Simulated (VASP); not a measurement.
# Zn (Pm-3m) in VASP: single point with LDA

Aim: the single point of Zn with LDA.

All numbers are computed with VASP 6.6.1; they aren't measurements. Logs are shortened: lines on timing, memory, paths and dates and some standing lists are left out, and cuts for length are marked.

## 1. The cell of the first run

It takes space group Pm-3m (No. 221, cubic). Conventional cell: a = 3.934 Å, b = 3.934 Å, c = 3.934 Å, α = 90.00°, β = 90.00°, γ = 90.00°. Within 3.7 Å of Zn (site symmetry 4/mmm) lie 8 Zn at 2.78 Å.

This isn't the form of Zn at room conditions, which is hcp.

## 2. Single point, LDA

Input file INCAR:

```
  PREC = Accurate
  ENCUT = 500
  EDIFF = 1E-6
  ISMEAR = -1
  SIGMA = 0.15
  LREAL = F
  LASPH = T
  NELM = 120
  ALGO = Normal
  ISIF = 2
  LWAVE = F
  LCHARG = F
  NBANDS = 25
  GGA_COMPAT = F
```

Input file KPOINTS:

```
Automatic mesh
0
Gamma
  6 6 6
```

Input file POSCAR:

```
Zn
1.0
    3.9340000000      0.0000000000      0.0000000000
    0.0000000000      3.9340000000      0.0000000000
    0.0000000000      0.0000000000      3.9340000000
Zn
3
Direct
    0.0000000000      0.5000000000      0.5000000000
    0.5000000000      0.0000000000      0.5000000000
    0.5000000000      0.5000000000      0.0000000000
```

Potentials or basis: VASP PAW LDA potentials, release 64 (Zn).

Started as:

```console
> cat potpaw_LDA.64/Zn/POTCAR > POTCAR
> mpirun -np 1 vasp_std > vasp.out
```

OUTCAR:

```text
PREC = Accurate
   ENCUT = 500
   EDIFF = 1E-6
   ISMEAR = -1
   LREAL = F
   LASPH = T
   NELM = 120
   ISIF = 2

 ion  position               nearest neighbor table
   1  0.000  0.500  0.500-   2 2.78   3 2.78   3 2.78   2 2.78   2 2.78   3 2.78   3 2.78   2 2.78

   2  0.500  0.000  0.500-   1 2.78   3 2.78   3 2.78   1 2.78   3 2.78   3 2.78   1 2.78   1 2.78

   3  0.500  0.500  0.000-   1 2.78   2 2.78   1 2.78   2 2.78   2 2.78   2 2.78   1 2.78   1 2.78

  LATTYP: Found a simple cubic cell.
 ALAT       =     3.9340000000

  Lattice vectors:

 A1 = (   3.9340000000,   0.0000000000,   0.0000000000)
 A2 = (   0.0000000000,   3.9340000000,   0.0000000000)
 A3 = (   0.0000000000,   0.0000000000,   3.9340000000)

Analysis of symmetry for initial positions (statically):
=====================================================================
 Subroutine PRICEL returns:
 Original cell was already a primitive cell.

 Routine SETGRP: Setting up the symmetry group for a
 simple cubic supercell.

 Subroutine GETGRP returns: Found 48 space group operations
 (whereof 48 operations were pure point group operations)
 out of a pool of 48 trial point group operations.

The static configuration has the point symmetry O_h .

Analysis of symmetry for dynamics (positions and initial velocities):
=====================================================================
 Subroutine PRICEL returns:
 Original cell was already a primitive cell.

 Routine SETGRP: Setting up the symmetry group for a
 simple cubic supercell.

 Subroutine GETGRP returns: Found 48 space group operations
 (whereof 48 operations were pure point group operations)
 out of a pool of 48 trial point group operations.

The dynamic configuration has the point symmetry O_h .

 Subroutine INISYM returns: Found 48 space group operations
 (whereof 48 operations are pure point group operations),
 and found     1 'primitive' translations

----------------------------------------------------------------------------------------

                                     Primitive cell

  volume of cell :      60.8840

  direct lattice vectors                    reciprocal lattice vectors
     3.934000000  0.000000000  0.000000000     0.254194204  0.000000000  0.000000000
     0.000000000  3.934000000  0.000000000     0.000000000  0.254194204  0.000000000
     0.000000000  0.000000000  3.934000000     0.000000000  0.000000000  0.254194204

  length of vectors
[... 78 lines left out ...]
   NELM   =    120;   NELMIN=  2; NELMDL= -5     # of ELM steps
   EDIFF  = 0.1E-05   stopping-criterion for ELM
   LREAL  =      F    real-space projection
   EDIFFG = 0.1E-04   stopping-criterion for IOM
   NSW    =      0    number of steps for IOM
   IBRION =     -1    ionic relax: 0-MD 1-quasi-New 2-CG
   NFREE  =      0    steps in history (QN), initial steepest desc. (CG)
   ISIF   =      2    stress and relaxation
   ISYM   =      2    0-nonsym 1-usesym 2-fastsym
   POTIM  = 0.5000    time-step for ionic-motion
   TEBEG  =    0.0;   TEEND  =   0.0 temperature during run
   PSTRESS=    0.0 pullay stress
   NELECT =      36.0000    total number of electrons
   NUPDOWN=      -1.0000    fix difference up-down
   EMIN   =  10.00;   EMAX   =-10.00  energy-range for DOS
   EFERMI =   0.00;   METHOD = LEGACY
   ISMEAR =    -1;   SIGMA  =   0.15  broadening in eV -4-tet -1-fermi 0-gaus
   EFERMI_NEDOS =   21; number of points for ismear=-14 and -15
   IALGO  =     38    algorithm
   IMIX   =      4    mixing-type and parameters
     AMIX     =   0.40;   BMIX     =  1.00
     AMIX_MAG =   1.60;   BMIX_MAG =  1.00
  volume/ion in A,a.u.               =      20.29       136.96
  Fermi-wavevector in a.u.,A,eV,Ry     =   1.374067  2.596611 25.688625  1.888061
  Thomas-Fermi vector in A             =   2.499527
   LORBIT       =      0    0 simple, 1 ext, 2 COOP (PROOUT), +10 PAW based schemes
   GGA     = CA    functional components
   LHFCALC =     F    Hartree Fock is set to
   AEXX    =    0.0000 exact exchange contribution
   IVDW    =     0    specifies the selected vdW correction
   LEPSILON=     F    determine dielectric tensor
   LRPA    =     F    only Hartree local field effects (RPA)
 non-spin polarized calculation
  energy-cutoff  :      500.00
  volume of cell :       60.88
 maximum number of plane-waves:      1568
 NGX is ok and might be reduce to    30

 number of electron      35.9999991 magnetization

 Free energy of the ion-electron system (eV)
  ---------------------------------------------------
  ext. energy  EPLUGINS =         0.00000000
  ---------------------------------------------------
  free energy    TOTEN  =        -4.54797241 eV

  energy without entropy =       -4.45353726  energy(sigma->0) =       -4.50075483

 E-fermi :   0.9151     XC(G=0): -10.2911

 val. band max:        0.8118912690   @ k =   0.3333   0.1667   0.1667
 cond. band min:       1.0004055721   @ k =   0.5000   0.3333   0.0000
 fundamental gap:      0.1885143031
 Fermi energy:         0.9151060163

 k-point     1 :       0.0000    0.0000    0.0000
  band No.  band energies     occupation
      1      -7.8176      2.00000
      2      -6.7788      2.00000
      3      -6.7788      2.00000
      4      -6.7788      2.00000
      5      -6.6930      2.00000
      6      -6.5970      2.00000
[... 549 lines left out ...]
     24      16.3727      0.00000
     25      16.3727      0.00000

------------------------ aborting loop because EDIFF is reached ----------------------------------------

  FORCE on cell =-STRESS in cart. coord.  units (eV):
  Direction    XX          YY          ZZ          XY          YZ          ZX
  --------------------------------------------------------------------------------------
  -------------------------------------------------------------------------------------
  Total       -3.4912508     -3.4912508     -3.4912508     -0.0000000      0.0000000     -0.0000000
  in kB      -91.8731411    -91.8731411    -91.8731411     -0.0000000      0.0000000     -0.0000000
  external PRESSURE =     -91.8731411 kB  Pullay stress =       0.0000000 kB

 VOLUME and BASIS-vectors are now :
 -----------------------------------------------------------------------------
  energy-cutoff  :      500.00
  volume of cell :       60.88
      direct lattice vectors                 reciprocal lattice vectors
     3.934000000  0.000000000  0.000000000     0.254194204  0.000000000  0.000000000
     0.000000000  3.934000000  0.000000000     0.000000000  0.254194204  0.000000000
     0.000000000  0.000000000  3.934000000     0.000000000  0.000000000  0.254194204

 POSITION                                       TOTAL-FORCE (eV/Angst)
 -----------------------------------------------------------------------------------
      0.00000      1.96700      1.96700         0.000000      0.000000      0.000000
      1.96700      0.00000      1.96700         0.000000      0.000000      0.000000
      1.96700      1.96700      0.00000         0.000000      0.000000      0.000000
 -----------------------------------------------------------------------------------
    total drift:                                0.000000      0.000000     -0.000000

  FREE ENERGIE OF THE ION-ELECTRON SYSTEM (eV)
  ---------------------------------------------------
  free  energy   TOTEN  =        -4.5479724062 eV

  energy  without entropy=       -4.4535372569  energy(sigma->0) =       -4.50075483
```

OSZICAR:

```text
N       E                     dE             d eps       ncg     rms          rms(c)
DAV:   1     0.196375785260E+03    0.19638E+03   -0.17670E+04  1008   0.205E+03
DAV:   2     0.648458389909E+01   -0.18989E+03   -0.18493E+03  1024   0.348E+02
DAV:   3    -0.468946848559E+01   -0.11174E+02   -0.11109E+02  1132   0.962E+01
DAV:   4    -0.479513852732E+01   -0.10567E+00   -0.10564E+00  1117   0.101E+01
DAV:   5    -0.479532751450E+01   -0.18899E-03   -0.18898E-03  1162   0.376E-01    0.322E+00
DAV:   6    -0.457126010309E+01    0.22407E+00   -0.10398E+00  1184   0.170E+01    0.257E+00
DAV:   7    -0.455584994265E+01    0.15410E-01   -0.44600E-02  1139   0.286E+00    0.128E+00
DAV:   8    -0.454799496450E+01    0.78550E-02   -0.55956E-03  1175   0.710E-01    0.579E-02
DAV:   9    -0.454796940162E+01    0.25563E-04   -0.57386E-04  1139   0.207E-01    0.464E-02
DAV:  10    -0.454797280353E+01   -0.34019E-05   -0.59381E-05  1068   0.498E-02    0.531E-03
DAV:  11    -0.454797240619E+01    0.39734E-06   -0.24328E-06   932   0.167E-02
   1 F= -.45479724E+01 E0= -.45007548E+01  d E =-.944351E-01
```

stdout:

```text
POSCAR found type information on POSCAR Zn
 POSCAR found :  1 types and       3 ions
 scaLAPACK will be used
 LDA part: xc-table for (Slater(with rela. corr.)+CA(PZ))
 , standard interpolation
 POSCAR, INCAR and KPOINTS ok, starting setup
 FFT: planning ... GRIDC
 FFT: planning ... GRID_SOFT
 FFT: planning ... GRID
 WAVECAR not read
 entering main loop
```

It took 25 s on 1 thread of Intel Xeon 8259CL, shared host; peak memory 0.15 GiB.

Results:

| Property | Result |
| --- | --- |
| Free energy | -4.5480 eV |
| Pressure | -9.2 GPa |
| Band gap on the k mesh | zero (bands 18 and 19 overlap by 4.09 eV) |

Levels at points of the mesh, in eV from the Fermi level:
| k point | band 14 | band 15 | band 16 | band 17 | band 18 | band 19 | band 20 | band 21 | band 22 | band 23 |
| --- | --- | --- | --- | --- | --- | --- | --- | --- | --- | --- |
| (0.00, 0.00, 0.00) | -6.61 | -6.61 | -6.61 | 0.85 | 0.85 | 0.85 | 2.38 | 2.38 | 5.61 | 9.50 |
| (0.50, 0.00, 0.00) | -6.81 | -6.61 | -6.14 | -5.17 | 2.87 | 2.87 | 3.73 | 5.11 | 5.11 | 5.21 |
| (0.50, 0.50, 0.00) | -6.94 | -6.89 | -4.47 | -3.14 | -3.14 | -1.22 | 5.61 | 6.03 | 6.03 | 6.26 |
| (0.50, 0.50, 0.50) | -6.67 | -6.67 | -2.45 | -1.00 | -1.00 | -1.00 | -0.36 | -0.36 | -0.36 | 4.57 |

Caveat: the cell stands under tension.

The gap in the log of VASP goes by the Fermi energy; the results here count the filled bands.